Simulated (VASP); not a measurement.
# LuAlGe2 (P1) in VASP: a series of runs

The runs below take LuAlGe2 through single point, with PBE.

Everything below comes from runs of VASP 6.6.1. Logs are shortened: lines on timing, memory, paths and dates and some standing lists are left out, and cuts for length are marked.

**1. The cell of the first run**

The typed cell holds 4 atoms: a = 4.124 Å, b = 4.111 Å, c = 6.546 Å, α = 89.99°, β = 90.04°, γ = 119.95°.

**2. Single point, PBE**

File INCAR:

```
PREC = Accurate
ENCUT = 520
EDIFF = 1E-6
ISMEAR = 1
SIGMA = 0.15
LREAL = F
LASPH = T
NELM = 120
ALGO = Normal
ISIF = 2
LWAVE = F
LCHARG = F
GGA = PE
NBANDS = 36
GGA_COMPAT = F
```

File KPOINTS:

```
Automatic mesh
0
Gamma
  4 4 2
```

File POSCAR:

```
LuAlGe2
1.0
    4.1242060000      0.0055070000     -0.0016160000
   -2.0573330000      3.5592390000      0.0003200000
   -0.0025700000     -0.0008960000      6.5462690000
Al Lu Ge
1 1 2
Direct
    0.6784364635      0.3684201170      0.3587037836
    0.9872238560      0.9900746220      0.9931354073
    0.3217579037      0.6750456286      0.2518400857
    0.6763822442      0.3173634055      0.7511684102
```

Potentials or basis: VASP PAW PBE potentials, release 64 (Al, Lu, Ge_d).

Started as:

```
> cat potpaw_PBE.64/Al/POTCAR potpaw_PBE.64/Lu/POTCAR potpaw_PBE.64/Ge_d/POTCAR > POTCAR
> mpirun -np 1 vasp_std > vasp.out
```

OUTCAR:

```text
PREC = Accurate
   ENCUT = 520
   EDIFF = 1E-6
   ISMEAR = 1
   LREAL = F
   LASPH = T
   NELM = 120
   ISIF = 2
   GGA = PE

 ion  position               nearest neighbor table
   1  0.678  0.368  0.359-   3 2.40   3 2.47   3 2.57   4 2.58   2 3.26   2 3.43   2 3.44
   2  0.987  0.990  0.993-   4 2.77   3 2.87   4 2.87   3 2.92   4 2.93   3 2.97   1 3.26   1 3.43
                             1 3.44
   3  0.322  0.675  0.252-   1 2.40   1 2.47   1 2.57   2 2.87   2 2.92   2 2.97
   4  0.676  0.317  0.751-   1 2.58   2 2.77   2 2.87   2 2.93

  LATTYP: Found a triclinic cell.
 ALAT       =     4.1242099933
 B/A-ratio  =     0.9968111321
 C/A-ratio  =     1.5872784306
 COS(alpha) =     0.0001558063
 COS(beta)  =     0.0007846050
 COS(gamma) =     0.4992822566

  Lattice vectors:

 A1 = (   4.1242060000,   0.0055070000,  -0.0016160000)
 A2 = (   2.0573330000,  -3.5592390000,  -0.0003200000)
 A3 = (   0.0025700000,   0.0008960000,  -6.5462690000)

Analysis of symmetry for initial positions (statically):
=====================================================================
 Subroutine PRICEL returns:
 Original cell was already a primitive cell.

 Routine SETGRP: Setting up the symmetry group for a
 triclinic supercell.

 Subroutine GETGRP returns: Found  1 space group operations
 (whereof  1 operations were pure point group operations)
 out of a pool of  2 trial point group operations.

The static configuration has the point symmetry C_1 .

Analysis of symmetry for dynamics (positions and initial velocities):
=====================================================================
 Subroutine PRICEL returns:
 Original cell was already a primitive cell.

 Routine SETGRP: Setting up the symmetry group for a
 triclinic supercell.

 Subroutine GETGRP returns: Found  1 space group operations
 (whereof  1 operations were pure point group operations)
 out of a pool of  2 trial point group operations.

The dynamic configuration has the point symmetry C_1 .

 Subroutine INISYM returns: Found  1 space group operations
 (whereof  1 operations are pure point group operations),
 and found     1 'primitive' translations

----------------------------------------------------------------------------------------

                                     Primitive cell

  volume of cell :      96.1671

  direct lattice vectors                    reciprocal lattice vectors
     4.124206000  0.005507000 -0.001616000     0.242283957  0.140046438  0.000114287
    -2.057333000  3.559239000  0.000320000    -0.000374857  0.280742255  0.000038279
    -0.002570000 -0.000896000  6.546269000     0.000059828  0.000020848  0.152758796

  length of vectors
     4.124209993  4.111058432  6.546269566     0.279847340  0.280742508  0.152758809

  position of ions in fractional coordinates (direct lattice)
     0.678436463  0.368420117  0.358703784
     0.987223856  0.990074622  0.993135407
     0.321757904  0.675045629  0.251840086
     0.676382244  0.317363405  0.751168410

  ion indices of the primitive-cell ions
   primitive index   ion index
                 1           1
                 2           2
                 3           3
                 4           4

----------------------------------------------------------------------------------------

 KPOINTS: Automatic mesh

Automatic generation of k-mesh.
 Grid dimensions read from file:
 generate k-points for:    4    4    2

 Generating k-lattice:

  Cartesian coordinates                     Fractional coordinates (reciprocal lattice)
     0.060570989  0.035011609  0.000028572     0.250000000  0.000000000  0.000000000
    -0.000093714  0.070185564  0.000009570     0.000000000  0.250000000 -0.000000000
     0.000029914  0.000010424  0.076379398     0.000000000 -0.000000000  0.500000000

  Length of vectors
     0.069961835  0.070185627  0.076379405

  Shift w.r.t. Gamma in fractional coordinates (k-lattice)
     0.000000000  0.000000000  0.000000000

 Subroutine IBZKPT returns following result:
 ===========================================

 Found     20 irreducible k-points:

 Following reciprocal coordinates:
            Coordinates               Weight
  0.000000  0.000000  0.000000      1.000000
  0.250000  0.000000  0.000000      2.000000
  0.500000  0.000000  0.000000      1.000000
  0.000000  0.250000  0.000000      2.000000
  0.250000  0.250000  0.000000      2.000000
  0.500000  0.250000  0.000000      2.000000
[... 12 lines left out ...]
  0.250000  0.500000  0.500000      2.000000
  0.500000  0.500000  0.500000      1.000000
   k-points           NKPTS =     20   k-points in BZ     NKDIM =     20   number of bands    NBANDS=     36
   number of dos      NEDOS =    301   number of ions     NIONS =      4
   total plane-waves  NPLWV =  51200
   dimension x,y,z NGX =    32 NGY =   32 NGZ =   50
   dimension x,y,z NGXF=    64 NGYF=   64 NGZF=  100
   ions per type =               1   1   2
   NGX,Y,Z   is equivalent  to a cutoff of  12.90, 12.94, 12.70 a.u.
   NGXF,Y,Z  is equivalent  to a cutoff of  25.80, 25.88, 25.40 a.u.
 SYSTEM =  unknown system
   PREC   = accura    normal or accurate (medium, high low for compatibility)
   ISTART =      0    job   : 0-new  1-cont  2-samecut
   ICHARG =      2    charge: 1-file 2-atom 10-const
   ISPIN  =      1    spin polarized calculation?
   LNONCOLLINEAR =      F non collinear calculations
   LSORBIT =      F    spin-orbit coupling
   LASPH  =      T    aspherical Exc in radial PAW
   ENCUT  =  520.0 eV  38.22 Ry    6.18 a.u.   7.67  7.64 12.17*2*pi/ulx,y,z
   NELM   =    120;   NELMIN=  2; NELMDL= -5     # of ELM steps
   EDIFF  = 0.1E-05   stopping-criterion for ELM
   LREAL  =      F    real-space projection
   EDIFFG = 0.1E-04   stopping-criterion for IOM
   NSW    =      0    number of steps for IOM
   IBRION =     -1    ionic relax: 0-MD 1-quasi-New 2-CG
   NFREE  =      0    steps in history (QN), initial steepest desc. (CG)
   ISIF   =      2    stress and relaxation
   ISYM   =      2    0-nonsym 1-usesym 2-fastsym
   POTIM  = 0.5000    time-step for ionic-motion
   TEBEG  =    0.0;   TEEND  =   0.0 temperature during run
   PSTRESS=    0.0 pullay stress
   NELECT =      56.0000    total number of electrons
   NUPDOWN=      -1.0000    fix difference up-down
   EMIN   =  10.00;   EMAX   =-10.00  energy-range for DOS
   EFERMI =   0.00;   METHOD = LEGACY
   ISMEAR =     1;   SIGMA  =   0.15  broadening in eV -4-tet -1-fermi 0-gaus
   EFERMI_NEDOS =   21; number of points for ismear=-14 and -15
   IALGO  =     38    algorithm
   IMIX   =      4    mixing-type and parameters
     AMIX     =   0.40;   BMIX     =  1.00
     AMIX_MAG =   1.60;   BMIX_MAG =  1.00
  volume/ion in A,a.u.               =      24.04       162.24
  Fermi-wavevector in a.u.,A,eV,Ry     =   1.367085  2.583415 25.428204  1.868920
  Thomas-Fermi vector in A             =   2.493168
   LORBIT       =      0    0 simple, 1 ext, 2 COOP (PROOUT), +10 PAW based schemes
   GGA     = PE    functional components
   LHFCALC =     F    Hartree Fock is set to
   AEXX    =    0.0000 exact exchange contribution
   IVDW    =     0    specifies the selected vdW correction
   LEPSILON=     F    determine dielectric tensor
   LRPA    =     F    only Hartree local field effects (RPA)
 non-spin polarized calculation
 Methfessel and Paxton  Order N= 1 SIGMA  =   0.15
  energy-cutoff  :      520.00
  volume of cell :       96.17
 maximum number of plane-waves:      2616
 NGX is ok and might be reduce to    32
   NGX = 15   NGY = 15   NGZ = 25

 number of electron      56.0000014 magnetization

 Free energy of the ion-electron system (eV)
  ---------------------------------------------------
  ext. energy  EPLUGINS =         0.00000000
  ---------------------------------------------------
  free energy    TOTEN  =       -17.55987080 eV

  energy without entropy =      -17.56896734  energy(sigma->0) =      -17.56290298

 E-fermi :   3.6662     XC(G=0):  -9.9443

 val. band max:        3.5641762903   @ k =   0.5000   0.2500   0.5000
 cond. band min:       3.7890022833   @ k =   0.0000   0.5000   0.0000
 fundamental gap:      0.2248259930
 Fermi energy:         3.6661652716

 k-point     1 :       0.0000    0.0000    0.0000
  band No.  band energies     occupation
      1     -52.5321      2.00000
      2     -23.2500      2.00000
      3     -23.1856      2.00000
      4     -23.1762      2.00000
      5     -20.2987      2.00000
      6     -20.2955      2.00000
[... 28 lines left out ...]
     35       7.3913      0.00000
     36       8.5287      0.00000

 k-point     2 :       0.2500    0.0000    0.0000
  band No.  band energies     occupation
      1     -52.5314      2.00000
      2     -23.2461      2.00000
      3     -23.2096      2.00000
      4     -23.1934      2.00000
      5     -20.2976      2.00000
      6     -20.2940      2.00000
[... 28 lines left out ...]
     35       9.0237      0.00000
     36       9.4928      0.00000

 k-point     3 :       0.5000    0.0000    0.0000
  band No.  band energies     occupation
      1     -52.5306      2.00000
      2     -23.2427      2.00000
      3     -23.2419      2.00000
      4     -23.2016      2.00000
      5     -20.2985      2.00000
      6     -20.2926      2.00000
[... 28 lines left out ...]
     35       9.1715      0.00000
     36      10.2582      0.00000
[... 586 lines left out ...]
 k-point    19 :       0.2500    0.5000    0.5000
  band No.  band energies     occupation
      1     -52.5306      2.00000
      2     -23.2474      2.00000
      3     -23.2354      2.00000
      4     -23.2053      2.00000
      5     -20.2972      2.00000
      6     -20.2941      2.00000
[... 28 lines left out ...]
     35       8.6540      0.00000
     36       9.4980      0.00000

 k-point    20 :       0.5000    0.5000    0.5000
  band No.  band energies     occupation
      1     -52.5306      2.00000
      2     -23.2548      2.00000
      3     -23.2390      2.00000
      4     -23.1943      2.00000
      5     -20.2972      2.00000
      6     -20.2947      2.00000
[... 28 lines left out ...]
     35       7.9927      0.00000
     36       9.3730      0.00000

------------------------ aborting loop because EDIFF is reached ----------------------------------------

  FORCE on cell =-STRESS in cart. coord.  units (eV):
  Direction    XX          YY          ZZ          XY          YZ          ZX
  --------------------------------------------------------------------------------------
  -------------------------------------------------------------------------------------
  Total       -0.3927160     -1.2612026      2.6422257     -0.1914678     -0.8952086      0.3855155
  in kB       -6.5427884    -21.0120818     44.0204158     -3.1899212    -14.9144922      6.4228246
  external PRESSURE =       5.4885152 kB  Pullay stress =       0.0000000 kB

 VOLUME and BASIS-vectors are now :
 -----------------------------------------------------------------------------
  energy-cutoff  :      520.00
  volume of cell :       96.17
      direct lattice vectors                 reciprocal lattice vectors
     4.124206000  0.005507000 -0.001616000     0.242283957  0.140046438  0.000114287
    -2.057333000  3.559239000  0.000320000    -0.000374857  0.280742255  0.000038279
    -0.002570000 -0.000896000  6.546269000     0.000059828  0.000020848  0.152758796

 POSITION                                       TOTAL-FORCE (eV/Angst)
 -----------------------------------------------------------------------------------
      2.03913      1.31471      2.34719        -0.363842     -0.702199      0.778059
      2.03205      3.52846      6.50005         0.262308      0.153387      0.611171
     -0.06245      2.40420      1.64831         0.483660      0.440821     -0.420158
      2.13469      1.13262      4.91636        -0.382126      0.107992     -0.969073
 -----------------------------------------------------------------------------------
    total drift:                                0.000668      0.001576     -0.000182

  FREE ENERGIE OF THE ION-ELECTRON SYSTEM (eV)
  ---------------------------------------------------
  free  energy   TOTEN  =       -17.5598708026 eV

  energy  without entropy=      -17.5689673390  energy(sigma->0) =      -17.56290298
```

It took 50 s on 1 thread of Intel Xeon (Emerald Rapids), shared host; peak memory 0.27 GiB.

What came out:

```
Free energy            : -17.5599 eV
Pressure               : 0.5 GPa
Largest force          : 1.109 eV/Å
Band gap on the k mesh : zero (bands 28 and 29 overlap by 1.76 eV)
```

Forces on the atoms (eV/Å):
```
Al  -0.364 -0.702  0.778
Lu   0.262  0.153  0.611
Ge   0.484  0.441 -0.420
Ge  -0.382  0.108 -0.969
```

Caveat: the k points lie up to 0.48 Å⁻¹ apart, too coarse for converged energies and pressures of a metal; spin-orbit coupling is left out, which moves the levels of the heavy elements; forces of over 1 eV/Å act on the atoms, so gaps and moduli don't describe the material at rest.

[end of part 1 of 2]

The gap in the log of VASP goes by the Fermi energy; the results here count the filled bands.